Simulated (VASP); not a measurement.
Write the native input for VASP 6.6.1 that does the following.

```yaml
Task: relaxation of cell and atoms
Functional: LDA
Potentials_or_basis: VASP PAW LDA potentials, release 64 (Si, Te)
Cutoff: 500 eV
k_mesh: 6 × 6 × 3
Occupations: gaussian, width 0.01 eV
Spin: no spin polarisation
Target_pressure: 20 GPa
Dipole_correction: no
Further_INCAR_settings: ALGO = Normal; EDIFF = 1e-07; IBRION = 2; EDIFFG = -0.02; NSW = 60; ISIF = 3
```

The structure of SiTe2 lies in POSCAR:

```
SiTe2
1.0
    4.0000000000      0.0000000000      0.0000000000
   -2.0000000000      3.4641016151      0.0000000000
    0.0000000000      0.0000000000      6.4000000000
Si Te
1 2
Direct
    0.0000000000      0.0000000000      0.0000000000
    0.3333333333      0.6666666667      0.2500000000
    0.6666666667      0.3333333333      0.7500000000
```

One way to write it, as run:

INCAR

```
SYSTEM = SiTe2
  ALGO = Normal
  EDIFF = 1E-7
  EDIFFG = -0.02
  ENCUT = 500
  GGA_COMPAT = .FALSE.
  IBRION = 2
  ISIF = 3
  ISMEAR = 0
  LASPH = .TRUE.
  LCHARG = .FALSE.
  LREAL = .FALSE.
  LWAVE = .FALSE.
  NELM = 120
  NELMIN = 4
  NSW = 60
  PREC = Accurate
  PSTRESS = 200.0
  SIGMA = 0.01
```

KPOINTS

```
k-points
0
G
  6 6 3
  0 0 0
```

Potentials or basis: VASP PAW LDA potentials, release 64 (Si, Te).

Command:

```sh
$ cat potpaw_LDA.64/Si/POTCAR potpaw_LDA.64/Te/POTCAR > POTCAR
$ mpirun -np 1 vasp_std > vasp.out
```

It gave:

The relaxed volume is 20.05 Å³/atom, the relaxed cell is a = 3.482 Å, b = 3.482 Å, c = 5.731 Å, α = 90.00°, β = 90.00°, γ = 120.00° and the space group after relaxing (to 0.1 Å) is P-3m1 (No. 164). The energy change on relaxing (the run minimises the enthalpy) is +162.5 meV/atom and the ionic steps are 18. The pressure after relaxing is 20.0 GPa and the band gap on the k mesh is zero (bands 8 and 9 overlap by 2.73 eV).

Caveat: the cell is relaxed towards a set pressure, so the run minimises the enthalpy, not the energy; the volume moved by over 15 % at a fixed basis, so the end points are rough; spin-orbit coupling is left out, which moves the levels of the heavy elements.

Wall time 4.7 min on 1 thread of Intel Xeon 8481C, with other jobs on the host, peak memory 0.19 GiB.
